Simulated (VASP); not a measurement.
# ErSb2 (C222) in VASP: single point with PBE

Aim: the single point of ErSb2 with PBE.

Everything below comes from runs of VASP 6.6.1. Logs are shortened: lines on timing, memory, paths and dates and some standing lists are left out, and cuts for length are marked.

**1. The cell of the first run**

It takes space group C222 (No. 21, orthorhombic). Conventional cell: a = 3.539 Å, b = 6.298 Å, c = 7.605 Å, α = 90.00°, β = 90.00°, γ = 90.00°. Er (site symmetry 222) has 8 Sb at 3.04 to 3.94 Å and 6 Er at 3.54 to 3.61 Å within 4.0 Å. Within 4.2 Å of Sb (site symmetry 2) lie 4 Er at 3.04 to 3.94 Å and 10 Sb at 3.23 to 4.15 Å.

**2. Single point, PBE, collinear spin, ferromagnetic start**

File INCAR:

```
SYSTEM = ErSb2
PREC     = Accurate       ! precision mode
ENCUT    = 520            ! plane-wave cutoff, eV
EDIFF    = 1E-6           ! SCF threshold, eV
ISMEAR   = -1             ! smearing method
SIGMA    = 0.05           ! smearing width, eV
LREAL    = .FALSE.        ! projectors in reciprocal space
LASPH    = .TRUE.         ! aspherical terms in the spheres
NELM     = 150            ! most SCF steps
ALGO     = Normal         ! electronic algorithm
ISIF     = 2              ! what is computed and relaxed
LWAVE    = .FALSE.        ! write WAVECAR
LCHARG   = .FALSE.        ! write CHGCAR
ISPIN    = 2              ! spin polarisation
MAGMOM   = 4.5 0 0        ! initial moments
LORBIT   = 11             ! projections on sites
LMAXMIX  = 6              ! l up to which the mixer works
GGA      = PE             ! functional
NBANDS   = 27             ! bands
```

File KPOINTS:

```
Automatic mesh
0
G
  9 9 4
  0 0 0
```

File POSCAR:

```
ErSb2
1.0
    1.7696540000     -3.1488370000      0.0000000000
    1.7696540000      3.1488370000      0.0000000000
    0.0000000000      0.0000000000      7.6046280000
Er Sb
1 2
Direct
    0.0000000000      0.0000000000      0.0000000000
    0.0000000000      0.5000000000      0.3219810000
    0.5000000000      0.0000000000      0.6780190000
```

Potentials or basis: VASP PAW PBE potentials, release 64 (Er, Sb).

The run is started by

```
$ cat potpaw_PBE.64/Er/POTCAR potpaw_PBE.64/Sb/POTCAR > POTCAR
$ mpirun -np 1 vasp_std > vasp.out
```

OUTCAR:

```text
SYSTEM = ErSb2
   PREC = Accurate
   ENCUT = 520
   EDIFF = 1E-6
   ISMEAR = -1
   LREAL = .FALSE.
   LASPH = .TRUE.
   NELM = 150
   ISIF = 2
   ISPIN = 2
   LORBIT = 11
   GGA = PE

 ion  position               nearest neighbor table
   1  0.000  0.000  0.000-   2 3.04   3 3.04   2 3.04   3 3.04
   2  0.000  0.500  0.322-   1 3.04   1 3.04   3 3.23   3 3.23
   3  0.500  0.000  0.678-   1 3.04   1 3.04   2 3.23   2 3.23

  LATTYP: Found a base centered orthorhombic cell.
 ALAT       =     3.5393080000
 B/A-ratio  =     1.7793517829
 C/A-ratio  =     2.1486200127

  Lattice vectors:

 A1 = (   1.7696540000,  -3.1488370000,   0.0000000000)
 A2 = (   1.7696540000,   3.1488370000,   0.0000000000)
 A3 = (   0.0000000000,   0.0000000000,   7.6046280000)

Analysis of symmetry for initial positions (statically):
=====================================================================
 Subroutine PRICEL returns:
 Original cell was already a primitive cell.

 Routine SETGRP: Setting up the symmetry group for a
 base centered orthorhombic supercell.

 Subroutine GETGRP returns: Found  4 space group operations
 (whereof  4 operations were pure point group operations)
 out of a pool of  8 trial point group operations.

The static configuration has the point symmetry D_2 .

Analysis of symmetry for dynamics (positions and initial velocities):
=====================================================================
 Subroutine PRICEL returns:
 Original cell was already a primitive cell.

 Routine SETGRP: Setting up the symmetry group for a
 base centered orthorhombic supercell.

 Subroutine GETGRP returns: Found  4 space group operations
 (whereof  4 operations were pure point group operations)
 out of a pool of  8 trial point group operations.

The dynamic configuration has the point symmetry D_2 .

Analysis of structural, dynamic, and magnetic symmetry:
=====================================================================
 Subroutine PRICEL returns:
 Original cell was already a primitive cell.

 Routine SETGRP: Setting up the symmetry group for a
 base centered orthorhombic supercell.

 Subroutine GETGRP returns: Found  4 space group operations
 (whereof  4 operations were pure point group operations)
 out of a pool of  8 trial point group operations.

The overall configuration has the point symmetry D_2 .

 Subroutine INISYM returns: Found  4 space group operations
 (whereof  4 operations are pure point group operations),
 and found     1 'primitive' translations

----------------------------------------------------------------------------------------

                                     Primitive cell

  volume of cell :      84.7513

  direct lattice vectors                    reciprocal lattice vectors
     1.769654000 -3.148837000  0.000000000     0.282541107 -0.158788785  0.000000000
     1.769654000  3.148837000  0.000000000     0.282541107  0.158788785  0.000000000
     0.000000000  0.000000000  7.604628000     0.000000000  0.000000000  0.131498871

  length of vectors
     3.612042321  3.612042321  7.604628000     0.324103927  0.324103927  0.131498871

  position of ions in fractional coordinates (direct lattice)
     0.000000000  0.000000000  0.000000000
     0.000000000  0.500000000  0.321981000
     0.500000000  0.000000000  0.678019000

  ion indices of the primitive-cell ions
   primitive index   ion index
                 1           1
                 2           2
                 3           3

----------------------------------------------------------------------------------------

 KPOINTS: Automatic mesh

Automatic generation of k-mesh.
 Grid dimensions read from file:
 generate k-points for:    9    9    4

 Generating k-lattice:

  Cartesian coordinates                     Fractional coordinates (reciprocal lattice)
     0.031393456 -0.017643198  0.000000000     0.111111111  0.000000000  0.000000000
     0.031393456  0.017643198  0.000000000     0.000000000  0.111111111  0.000000000
     0.000000000  0.000000000  0.032874718     0.000000000  0.000000000  0.250000000

  Length of vectors
     0.036011547  0.036011547  0.032874718

  Shift w.r.t. Gamma in fractional coordinates (k-lattice)
     0.000000000  0.000000000  0.000000000

 Subroutine IBZKPT returns following result:
 ===========================================

 Found     75 irreducible k-points:

 Following reciprocal coordinates:
            Coordinates               Weight
  0.000000  0.000000  0.000000      1.000000
  0.111111 -0.000000  0.000000      4.000000
  0.222222 -0.000000  0.000000      4.000000
  0.333333 -0.000000  0.000000      4.000000
  0.444444 -0.000000  0.000000      4.000000
  0.111111  0.111111  0.000000      2.000000
[... 16 lines left out ...]
 -0.333333  0.333333  0.000000      2.000000
  0.444444  0.444444  0.000000      2.000000
 [... further k-points ...]
   k-points           NKPTS =     75   k-points in BZ     NKDIM =     75   number of bands    NBANDS=     27
   number of dos      NEDOS =    301   number of ions     NIONS =      3
   total plane-waves  NPLWV =  47040
   dimension x,y,z NGX =    28 NGY =   28 NGZ =   60
   dimension x,y,z NGXF=    56 NGYF=   56 NGZF=  120
   ions per type =               1   2
   NGX,Y,Z   is equivalent  to a cutoff of  12.89, 12.89, 13.12 a.u.
   NGXF,Y,Z  is equivalent  to a cutoff of  25.77, 25.77, 26.23 a.u.
 SYSTEM =  ErSb2
   PREC   = accura    normal or accurate (medium, high low for compatibility)
   ISTART =      0    job   : 0-new  1-cont  2-samecut
   ICHARG =      2    charge: 1-file 2-atom 10-const
   ISPIN  =      2    spin polarized calculation?
   LNONCOLLINEAR =      F non collinear calculations
   LSORBIT =      F    spin-orbit coupling
   LASPH  =      T    aspherical Exc in radial PAW
   ENCUT  =  520.0 eV  38.22 Ry    6.18 a.u.   6.72  6.72 14.14*2*pi/ulx,y,z
   NELM   =    150;   NELMIN=  2; NELMDL= -5     # of ELM steps
   EDIFF  = 0.1E-05   stopping-criterion for ELM
   LREAL  =      F    real-space projection
   EDIFFG = 0.1E-04   stopping-criterion for IOM
   NSW    =      0    number of steps for IOM
   IBRION =     -1    ionic relax: 0-MD 1-quasi-New 2-CG
   NFREE  =      0    steps in history (QN), initial steepest desc. (CG)
   ISIF   =      2    stress and relaxation
   ISYM   =      2    0-nonsym 1-usesym 2-fastsym
   POTIM  = 0.5000    time-step for ionic-motion
   TEBEG  =    0.0;   TEEND  =   0.0 temperature during run
   PSTRESS=    0.0 pullay stress
   NELECT =      32.0000    total number of electrons
   NUPDOWN=      -1.0000    fix difference up-down
   EMIN   =  10.00;   EMAX   =-10.00  energy-range for DOS
   EFERMI =   0.00;   METHOD = LEGACY
   ISMEAR =    -1;   SIGMA  =   0.05  broadening in eV -4-tet -1-fermi 0-gaus
   EFERMI_NEDOS =   21; number of points for ismear=-14 and -15
   IALGO  =     38    algorithm
   IMIX   =      4    mixing-type and parameters
     AMIX     =   0.40;   BMIX     =  1.00
     AMIX_MAG =   1.60;   BMIX_MAG =  1.00
  volume/ion in A,a.u.               =      28.25       190.64
  Fermi-wavevector in a.u.,A,eV,Ry     =   1.183249  2.236016 19.049206  1.400077
  Thomas-Fermi vector in A             =   2.319487
   LORBIT       =     11    0 simple, 1 ext, 2 COOP (PROOUT), +10 PAW based schemes
   GGA     = PE    functional components
   LHFCALC =     F    Hartree Fock is set to
   AEXX    =    0.0000 exact exchange contribution
   IVDW    =     0    specifies the selected vdW correction
   LEPSILON=     F    determine dielectric tensor
   LRPA    =     F    only Hartree local field effects (RPA)
 spin polarized calculation
  energy-cutoff  :      520.00
  volume of cell :       84.75
 maximum number of plane-waves:      2309
   NGX = 13   NGY = 13   NGZ = 29

 number of electron      32.0000005 magnetization       2.4994084

 Free energy of the ion-electron system (eV)
  ---------------------------------------------------
  ext. energy  EPLUGINS =         0.00000000
  ---------------------------------------------------
  free energy    TOTEN  =       -14.00353185 eV

  energy without entropy =      -13.94939645  energy(sigma->0) =      -13.97646415

 E-fermi :   5.9821     XC(G=0): -10.1610

 val. band max:        5.9820240704   @ k =  -0.3333   0.1111   0.2500
 cond. band min:       5.9823500757   @ k =  -0.1111   0.1111   0.0000
 fundamental gap:      0.0003260052
 Fermi energy:         5.9820563518

 spin component 1

 k-point     1 :       0.0000    0.0000    0.0000
  band No.  band energies     occupation
      1     -43.4789      1.00000
      2     -17.6572      1.00000
      3     -17.3273      1.00000
      4     -17.3259      1.00000
      5      -5.5016      1.00000
      6      -3.4380      1.00000
[... 19 lines left out ...]
     26      13.5362      0.00000
     27      14.1971      0.00000

 k-point     2 :       0.1111   -0.0000    0.0000
  band No.  band energies     occupation
      1     -43.4761      1.00000
      2     -17.6478      1.00000
      3     -17.3785      1.00000
      4     -17.3382      1.00000
      5      -5.3156      1.00000
      6      -3.2981      1.00000
[... 652 lines left out ...]
 k-point    24 :       0.4444    0.4444    0.0000
  band No.  band energies     occupation
      1     -43.4565      1.00000
      2     -17.7130      1.00000
      3     -17.5726      1.00000
      4     -17.4496      1.00000
      5      -3.1866      1.00000
      6      -1.8273      1.00000
[... 19 lines left out ...]
     26      13.2657      0.00000
     27      13.3079      0.00000

 [... further k-points ...]

 spin component 2

 k-point     1 :       0.0000    0.0000    0.0000
  band No.  band energies     occupation
      1     -42.3625      1.00000
      2     -16.8795      1.00000
      3     -16.5408      1.00000
      4     -16.5401      1.00000
      5      -5.5018      1.00000
      6      -3.4220      1.00000
[... 19 lines left out ...]
     26      13.5595      0.00000
     27      14.2329      0.00000

 k-point     2 :       0.1111   -0.0000    0.0000
  band No.  band energies     occupation
      1     -42.3593      1.00000
      2     -16.8690      1.00000
      3     -16.5968      1.00000
      4     -16.5538      1.00000
      5      -5.3155      1.00000
      6      -3.2832      1.00000
[... 652 lines left out ...]
 k-point    24 :       0.4444    0.4444    0.0000
  band No.  band energies     occupation
      1     -42.3377      1.00000
      2     -16.9636      1.00000
      3     -16.7833      1.00000
      4     -16.6732      1.00000
      5      -3.1854      1.00000
      6      -1.8318      1.00000
[... 19 lines left out ...]
     26      13.5555      0.00000
     27      13.6228      0.00000

 [... further k-points ...]

------------------------ aborting loop because EDIFF is reached ----------------------------------------

  FORCE on cell =-STRESS in cart. coord.  units (eV):
  Direction    XX          YY          ZZ          XY          YZ          ZX
  --------------------------------------------------------------------------------------
  -------------------------------------------------------------------------------------
  Total        0.0829545      0.2756141      0.6621118      0.0000000      0.0000000      0.0000000
  in kB        1.5682096      5.2103339     12.5168594      0.0000000      0.0000000      0.0000000
  external PRESSURE =       6.4318010 kB  Pullay stress =       0.0000000 kB

 VOLUME and BASIS-vectors are now :
 -----------------------------------------------------------------------------
  energy-cutoff  :      520.00
  volume of cell :       84.75
      direct lattice vectors                 reciprocal lattice vectors
     1.769654000 -3.148837000  0.000000000     0.282541107 -0.158788785  0.000000000
     1.769654000  3.148837000  0.000000000     0.282541107  0.158788785  0.000000000
     0.000000000  0.000000000  7.604628000     0.000000000  0.000000000  0.131498871

 POSITION                                       TOTAL-FORCE (eV/Angst)
 -----------------------------------------------------------------------------------
      0.00000      0.00000      0.00000        -0.000000     -0.000000     -0.000000
      0.88483      1.57442      2.44855         0.000000      0.000000      0.147766
      0.88483     -1.57442      5.15608        -0.000000     -0.000000     -0.147766
 -----------------------------------------------------------------------------------
    total drift:                               -0.000000      0.000000     -0.000000

  FREE ENERGIE OF THE ION-ELECTRON SYSTEM (eV)
  ---------------------------------------------------
  free  energy   TOTEN  =       -14.0035318511 eV

  energy  without entropy=      -13.9493964508  energy(sigma->0) =      -13.97646415

 total charge

# of ion       s       p       d       f       tot
--------------------------------------------------
    1        2.096   5.778   0.468  11.311  19.652
    2        1.210   1.133   0.032   0.000   2.375
    3        1.210   1.133   0.032   0.000   2.375
--------------------------------------------------
tot          4.516   8.044   0.532  11.311  24.402

 magnetization (x)

# of ion       s       p       d       f       tot
--------------------------------------------------
    1        0.002  -0.021   0.023   2.491   2.496
    2        0.000  -0.005  -0.000   0.000  -0.005
    3        0.000  -0.005  -0.000   0.000  -0.005
--------------------------------------------------
tot          0.003  -0.031   0.023   2.491   2.486
```

It took 16 min on 1 thread of Intel Xeon Platinum 8488C (Sapphire Rapids), shared host; peak memory 0.45 GiB.

Results:

```yaml
Free_energy: -14.0035 eV
Pressure: 0.6 GPa
Largest_force: 0.148 eV/Å
Net_moment: 2.50 μB per cell
Site_moments: Er +2.50; Sb -0.01 μB
Valence_electrons_inside_the_program's_atomic_spheres: Er 19.65; Sb 2.38
```

Forces in eV/Å, atoms in the order of the input:
```
Er   0.000  0.000  0.000
Sb   0.000  0.000  0.148
Sb   0.000  0.000 -0.148
```

Levels at points of the mesh, in eV from the Fermi level:
Spin up:
| k point | band 15 | band 16 | band 17 | band 18 | band 19 | band 20 |
| --- | --- | --- | --- | --- | --- | --- |
| (0.00, 0.00, 0.00) | -0.31 | 0.96 | 2.30 | 2.44 | 2.49 | 2.57 |
| (0.00, 0.00, 0.50) | -1.98 | 1.78 | 1.91 | 2.53 | 2.70 | 2.76 |
Spin down:
| k point | band 12 | band 13 | band 14 | band 15 | band 16 | band 17 | band 18 | band 19 |
| --- | --- | --- | --- | --- | --- | --- | --- | --- |
| (0.00, 0.00, 0.00) | -0.23 | -0.02 | 0.01 | 0.12 | 1.10 | 2.38 | 2.50 | 2.58 |
| (0.00, 0.00, 0.50) | -0.67 | -0.02 | 0.09 | 0.11 | 1.83 | 2.04 | 2.70 | 2.75 |

Caveat: the magnetic or orbital state may not be the lowest; spin-orbit coupling is left out, which moves the levels of the heavy elements; semilocal functionals describe open f shells poorly, which spoils levels, moments and volumes.
